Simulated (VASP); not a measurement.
Crystal: Ga3As2P.

```
P As Ga
1.0
     3.95728    0.00000    0.00000
    -1.97864    3.42710    0.00000
     0.00000    0.00000    9.68178
P As Ga
1 2 3
Direct
  0.00000 0.00000 0.00011
  0.33333 0.66667 0.33039
  0.66667 0.33333 0.66946
  0.33333 0.66667 0.07708
  0.66667 0.33333 0.41677
  0.00000 0.00000 0.75619
```

Base run:

* Program: VASP 6.6.1
* Functional: r2SCAN
* Potentials or basis: VASP PAW PBE potentials, release 64 (P, As, Ga_d)
* Cutoff: 520 eV
* k mesh: 12 × 12 × 4
* Occupations: gaussian, width 0.01 eV
* Spin: no spin polarisation

Its results: band gap on the k mesh 1.28 eV; pressure 0.1 GPa; largest force 0.016 eV/Å.

Q: The run is repeated on the same cell with these changes: functional from r2SCAN to PBE. What comes out?

A: Band gap on the k mesh 0.81 eV; pressure 2.8 GPa; largest force 0.066 eV/Å.

Caveats: the PAW data sets were made with another functional, which shifts forces and pressure a little (at least some runs).

A k mesh can miss the band edges.

Wall-clock times with 6 atoms in the input: PBE single point, 2.7 min; r2SCAN single point, 9.5 min. They ran on one MPI rank of Intel Xeon 6975P-C (Granite Rapids). Launch command: `mpirun -np 1 vasp_std > vasp.out`. Each time covers all that its run computed. The hosts were shared with other jobs, which can slow a run.
